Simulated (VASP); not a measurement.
# Li2O (Fm-3m) in VASP: notebook, part 2 of 2

VASP 6.6.1. The steps go on from the part before.

### Step 4. Single point, PBE, collinear spin, ferromagnetic start

This run uses another cell than the first one, of 7.80 Å³/atom, 0.929 times its volume.

File INCAR:

```
PREC     = Accurate       # precision mode
ENCUT    = 750            # plane-wave cutoff, eV
EDIFF    = 1E-6           # SCF threshold, eV
ISMEAR   = 1              # smearing method
SIGMA    = 0.19           # smearing width, eV
LREAL    = F              # projectors in reciprocal space
LASPH    = T              # aspherical terms in the spheres
NELM     = 200            # most SCF steps
ALGO     = Normal         # electronic algorithm
ISIF     = 2              # what is computed and relaxed
LWAVE    = F              # write WAVECAR
LCHARG   = F              # write CHGCAR
ISPIN    = 2              # spin polarisation
MAGMOM   = 0 0 1          # initial moments
LORBIT   = 11             # projections on sites
GGA      = PE             # functional
NBANDS   = 17             # bands
GGA_COMPAT= F
```

File KPOINTS:

```
Automatic mesh
0
Gamma
  2 2 2
```

File POSCAR:

```
Li2O
1.0
    0.0000000000      2.2704282226      2.2704282226
    2.2704282226      0.0000000000      2.2704282226
    2.2704282226      2.2704282226      0.0000000000
Li O
2 1
Direct
    0.7500000000      0.7500000000      0.7500000000
    0.2500000000      0.2500000000      0.2500000000
    0.0000000000      0.0000000000      0.0000000000
```

Potentials or basis: VASP PAW PBE potentials, release 64 (Li_sv, O).

On the command line:

```sh
$ cat potpaw_PBE.64/Li_sv/POTCAR potpaw_PBE.64/O/POTCAR > POTCAR
$ mpirun -np 1 vasp_std > vasp.out
```

OUTCAR:

```text
PREC = Accurate
   ENCUT = 750
   EDIFF = 1E-6
   ISMEAR = 1
   LREAL = F
   LASPH = T
   NELM = 200
   ISIF = 2
   ISPIN = 2
   LORBIT = 11
   GGA = PE

 ion  position               nearest neighbor table
   1  0.750  0.750  0.750-   3 1.97   3 1.97   3 1.97   3 1.97   2 2.27   2 2.27   2 2.27   2 2.27
                             2 2.27   2 2.27
   2  0.250  0.250  0.250-   3 1.97   3 1.97   3 1.97   3 1.97   1 2.27   1 2.27   1 2.27   1 2.27
                             1 2.27   1 2.27
   3  0.000  0.000  0.000-   1 1.97   2 1.97   1 1.97   1 1.97   1 1.97   2 1.97   2 1.97   2 1.97

  LATTYP: Found a face centered cubic cell.
 ALAT       =     4.5408564452

  Lattice vectors:

 A1 = (   0.0000000000,   2.2704282226,   2.2704282226)
 A2 = (   2.2704282226,   0.0000000000,   2.2704282226)
 A3 = (   2.2704282226,   2.2704282226,   0.0000000000)

Analysis of symmetry for initial positions (statically):
=====================================================================
 Subroutine PRICEL returns:
 Original cell was already a primitive cell.

 Routine SETGRP: Setting up the symmetry group for a
 face centered cubic supercell.

 Subroutine GETGRP returns: Found 48 space group operations
 (whereof 48 operations were pure point group operations)
 out of a pool of 48 trial point group operations.

The static configuration has the point symmetry O_h .

Analysis of symmetry for dynamics (positions and initial velocities):
=====================================================================
 Subroutine PRICEL returns:
 Original cell was already a primitive cell.

 Routine SETGRP: Setting up the symmetry group for a
 face centered cubic supercell.

 Subroutine GETGRP returns: Found 48 space group operations
 (whereof 48 operations were pure point group operations)
 out of a pool of 48 trial point group operations.

The dynamic configuration has the point symmetry O_h .

Analysis of structural, dynamic, and magnetic symmetry:
=====================================================================
 Subroutine PRICEL returns:
 Original cell was already a primitive cell.

 Routine SETGRP: Setting up the symmetry group for a
 face centered cubic supercell.

 Subroutine GETGRP returns: Found 48 space group operations
 (whereof 48 operations were pure point group operations)
 out of a pool of 48 trial point group operations.

The overall configuration has the point symmetry O_h .

 Subroutine INISYM returns: Found 48 space group operations
 (whereof 48 operations are pure point group operations),
 and found     1 'primitive' translations

----------------------------------------------------------------------------------------

                                     Primitive cell

  volume of cell :      23.4074

  direct lattice vectors                    reciprocal lattice vectors
     0.000000000  2.270428223  2.270428223    -0.220222773  0.220222773  0.220222773
     2.270428223  0.000000000  2.270428223     0.220222773 -0.220222773  0.220222773
     2.270428223  2.270428223  0.000000000     0.220222773  0.220222773 -0.220222773

  length of vectors
     3.210870385  3.210870385  3.210870385     0.381437033  0.381437033  0.381437033

  position of ions in fractional coordinates (direct lattice)
     0.750000000  0.750000000  0.750000000
     0.250000000  0.250000000  0.250000000
[... 59 lines left out ...]
   EDIFFG = 0.1E-04   stopping-criterion for IOM
   NSW    =      0    number of steps for IOM
   IBRION =     -1    ionic relax: 0-MD 1-quasi-New 2-CG
   NFREE  =      0    steps in history (QN), initial steepest desc. (CG)
   ISIF   =      2    stress and relaxation
   ISYM   =      2    0-nonsym 1-usesym 2-fastsym
   POTIM  = 0.5000    time-step for ionic-motion
   TEBEG  =    0.0;   TEEND  =   0.0 temperature during run
   PSTRESS=    0.0 pullay stress
   NELECT =      12.0000    total number of electrons
   NUPDOWN=      -1.0000    fix difference up-down
   EMIN   =  10.00;   EMAX   =-10.00  energy-range for DOS
   EFERMI =   0.00;   METHOD = LEGACY
   ISMEAR =     1;   SIGMA  =   0.19  broadening in eV -4-tet -1-fermi 0-gaus
   EFERMI_NEDOS =   21; number of points for ismear=-14 and -15
   IALGO  =     38    algorithm
   IMIX   =      4    mixing-type and parameters
     AMIX     =   0.40;   BMIX     =  1.00
     AMIX_MAG =   1.60;   BMIX_MAG =  1.00
  volume/ion in A,a.u.               =       7.80        52.65
  Fermi-wavevector in a.u.,A,eV,Ry     =   1.310240  2.475994 23.357509  1.716728
  Thomas-Fermi vector in A             =   2.440784
   LORBIT       =     11    0 simple, 1 ext, 2 COOP (PROOUT), +10 PAW based schemes
   GGA     = PE    functional components
   LHFCALC =     F    Hartree Fock is set to
   AEXX    =    0.0000 exact exchange contribution
   IVDW    =     0    specifies the selected vdW correction
   LEPSILON=     F    determine dielectric tensor
   LRPA    =     F    only Hartree local field effects (RPA)
 spin polarized calculation
 Methfessel and Paxton  Order N= 1 SIGMA  =   0.19
  energy-cutoff  :      750.00
  volume of cell :       23.41
 maximum number of plane-waves:      1106
 NGX is ok and might be reduce to    30
   NGX = 15   NGY = 15   NGZ = 15

 number of electron      12.0000003 magnetization      -0.0028438

 number of electron      12.0000003 magnetization       0.0003609

 Free energy of the ion-electron system (eV)
  ---------------------------------------------------
  ext. energy  EPLUGINS =         0.00000000
  ---------------------------------------------------
  free energy    TOTEN  =       -13.91370617 eV

  energy without entropy =      -13.91784443  energy(sigma->0) =      -13.91508559

 E-fermi :   2.0871     XC(G=0):  -9.8838

 val. band max:        1.9273385378   @ k =   0.0000   0.0000   0.0000
 cond. band min:       6.8136005421   @ k =   0.5000   0.5000   0.0000
 fundamental gap:      4.8862620043
 Fermi energy:         2.0870504744

 spin component 1

 k-point     1 :       0.0000    0.0000    0.0000
  band No.  band energies     occupation
      1     -41.3332      1.00000
      2     -40.9481      1.00000
      3     -13.6079      1.00000
      4       1.9269      1.00025
      5       1.9269      1.00025
      6       1.9269      1.00025
[... 36 lines left out ...]
      3     -13.3189      1.00000
      4       0.2261      1.00000
      5       0.4035      1.00000
      6       0.4035      1.00000
[... 9 lines left out ...]
     16      30.6481      0.00000
     17      31.0132      0.00000
 Fermi energy:         2.0870504744

 spin component 2

 k-point     1 :       0.0000    0.0000    0.0000
  band No.  band energies     occupation
      1     -41.3336      1.00000
      2     -40.9485      1.00000
      3     -13.6074      1.00000
      4       1.9273      0.99972
      5       1.9273      0.99972
      6       1.9273      0.99972
[... 37 lines left out ...]
      4       0.2263      1.00000
      5       0.4039      1.00000
      6       0.4039      1.00000
[... 9 lines left out ...]
     16      30.6483      0.00000
     17      31.0134      0.00000

------------------------ aborting loop because EDIFF is reached ----------------------------------------

  FORCE on cell =-STRESS in cart. coord.  units (eV):
  Direction    XX          YY          ZZ          XY          YZ          ZX
  --------------------------------------------------------------------------------------
  -------------------------------------------------------------------------------------
  Total        1.1069672      1.1069672      1.1069672      0.0000000      0.0000000      0.0000000
  in kB       75.7690808     75.7690808     75.7690808      0.0000000      0.0000000      0.0000000
  external PRESSURE =      75.7690808 kB  Pullay stress =       0.0000000 kB

 VOLUME and BASIS-vectors are now :
 -----------------------------------------------------------------------------
  energy-cutoff  :      750.00
  volume of cell :       23.41
      direct lattice vectors                 reciprocal lattice vectors
     0.000000000  2.270428223  2.270428223    -0.220222773  0.220222773  0.220222773
     2.270428223  0.000000000  2.270428223     0.220222773 -0.220222773  0.220222773
     2.270428223  2.270428223  0.000000000     0.220222773  0.220222773 -0.220222773

 POSITION                                       TOTAL-FORCE (eV/Angst)
 -----------------------------------------------------------------------------------
      3.40564      3.40564      3.40564        -0.000000     -0.000000     -0.000000
      1.13521      1.13521      1.13521        -0.000000      0.000000     -0.000000
      0.00000      0.00000      0.00000         0.000000      0.000000      0.000000
 -----------------------------------------------------------------------------------
    total drift:                                0.000000     -0.000000      0.000000

  FREE ENERGIE OF THE ION-ELECTRON SYSTEM (eV)
  ---------------------------------------------------
  free  energy   TOTEN  =       -13.9137061746 eV

  energy  without entropy=      -13.9178444271  energy(sigma->0) =      -13.91508559

 total charge

# of ion       s       p       d       tot
------------------------------------------
    1        2.036   0.090   0.000   2.126
    2        2.036   0.090   0.000   2.126
    3        1.518   3.570   0.000   5.088
--------------------------------------------------
tot          5.591   3.750   0.000   9.341

 magnetization (x)

# of ion       s       p       d       tot
------------------------------------------
    1       -0.000  -0.000   0.000  -0.000
    2       -0.000  -0.000   0.000  -0.000
    3       -0.000   0.000   0.000   0.000
--------------------------------------------------
tot         -0.000   0.000   0.000   0.000
```

Wall time 10 s (1 thread of Intel Xeon Platinum 8259CL at 2.50GHz (Skylake/Cascade Lake), shared host); peak memory 0.17 GiB.

Results:

| Item | Value |
| --- | --- |
| Free energy | -13.9137 eV |
| Pressure | 7.6 GPa |
| Band gap on the k mesh | 4.89 eV, indirect (least direct gap 5.50 eV) |
| Net moment | 0.00 μB per cell |
| Valence electrons inside the program's atomic spheres | Li 2.13; O 5.09 |

Levels at points of the mesh, in eV from the valence-band top:
Spin up:
| k point | band 3 | band 4 | band 5 | band 6 | band 7 | band 8 | band 9 | band 10 |
| --- | --- | --- | --- | --- | --- | --- | --- | --- |
| (0.00, 0.00, 0.00) | -15.54 | 0.00 | 0.00 | 0.00 | 5.50 | 11.97 | 11.97 | 11.97 |
| (0.50, 0.00, 0.00) | -15.29 | -2.99 | -0.49 | -0.49 | 9.49 | 10.13 | 12.10 | 12.10 |
| (0.50, 0.50, 0.00) | -15.25 | -1.70 | -1.52 | -1.52 | 4.89 | 13.89 | 13.89 | 15.29 |
Spin down:
| k point | band 4 | band 5 | band 6 | band 7 | band 8 | band 9 |
| --- | --- | --- | --- | --- | --- | --- |
| (0.00, 0.00, 0.00) | 0.00 | 0.00 | 0.00 | 5.50 | 11.97 | 11.97 |
| (0.50, 0.00, 0.00) | -2.99 | -0.49 | -0.49 | 9.49 | 10.13 | 12.10 |
| (0.50, 0.50, 0.00) | -1.70 | -1.52 | -1.52 | 4.89 | 13.89 | 13.89 |

Caveat: the k points lie up to 1.20 Å⁻¹ apart. A k mesh can miss the band edges.

### Step 5. Molecular dynamics, PBE

File INCAR:

```
SYSTEM = Li2O
PREC = Normal ; ENCUT = 550
EDIFF = 1E-5 ; ISMEAR = 0
SIGMA = 0.1 ; LREAL = .FALSE.
LASPH = .TRUE. ; NELM = 120
ALGO = Normal ; ISIF = 2
LWAVE = .FALSE. ; LCHARG = .FALSE.
GGA = PE ; IBRION = 0
NSW = 6 ; POTIM = 1.0
TEBEG = 1200.0 ; TEEND = 1200.0
ISYM = 0 ; NELMIN = 4
RANDOM_SEED = 67 0 0 ; MDALGO = 2
SMASS = 0 ; GGA_COMPAT = .FALSE.
MAXMIX = 40
```

File KPOINTS:

```
regular mesh
0
G
  2 2 2
  0 0 0
```

File POSCAR:

```
Li2O
1.0
    0.0000000000      2.3268543819      2.3268543819
    2.3268543819      0.0000000000      2.3268543819
    2.3268543819      2.3268543819      0.0000000000
Li O
2 1
Direct
    0.7500000000      0.7500000000      0.7500000000
    0.2500000000      0.2500000000      0.2500000000
    0.0000000000      0.0000000000      0.0000000000
```

On the command line:

```sh
$ cat potpaw_PBE.64/Li_sv/POTCAR potpaw_PBE.64/O/POTCAR > POTCAR
$ mpirun -np 1 vasp_std > vasp.out
```

It took 11 s on 1 thread of Intel Xeon Platinum 8259CL at 2.50GHz (Skylake/Cascade Lake), shared host; peak memory 0.13 GiB.

The path:
| step | potential energy change (eV) | largest force (eV/Å) | pressure (GPa) | volume (Å³) | temperature (K) |
| --- | --- | --- | --- | --- | --- |
| 1 | 0.0000 | 0.0001 | 0.86 | 25.20 | 1200 |
| 2 | 0.0021 | 0.1223 | 0.89 | 25.20 | 1192 |
| 3 | 0.0082 | 0.2438 | 1.06 | 25.20 | 1168 |
| 4 | 0.0181 | 0.3677 | 1.18 | 25.20 | 1131 |
| 5 | 0.0317 | 0.4898 | 1.41 | 25.20 | 1081 |
| 6 | 0.0483 | 0.6078 | 1.66 | 25.20 | 1021 |

Caveat: the k points lie up to 1.17 Å⁻¹ apart; the cutoff is under 1.25 times the usual one of these potentials, so pressure, stress and relaxed cells hold a basis-set (Pulay) error.

### Step 6. The runs side by side

```tsv
task	spin	cell	k mesh	cutoff (eV)	smearing	gap on the mesh (eV)	pressure (GPa)
single point	off	a = 3.291 Å, angles 60.0°, 3 atoms	4 × 4 × 4	750	tetrahedron	4.93	-1.7
single point	off	a = 3.458 Å, angles 60.0°, 3 atoms	5 × 5 × 5	750	gaussian 0.1 eV	4.11	-10.0
single point	collinear, ferromagnetic start	a = 3.211 Å, angles 60.0°, 3 atoms	2 × 2 × 2	750	methfessel-paxton 0.19 eV	4.89	7.6
molecular dynamics	off	a = 3.291 Å, angles 60.0°, 3 atoms	2 × 2 × 2	550	gaussian 0.1 eV	-	-
```

Alike in all rows: level PBE; potentials or basis VASP PAW PBE potentials, release 64 (Li_sv, O).

Caveats: all runs use coarse meshes; the cutoff is under 1.25 times the usual one of these potentials, so pressure, stress and relaxed cells hold a basis-set (Pulay) error (some runs).

Absolute energies hang on the potentials; compare differences alone.
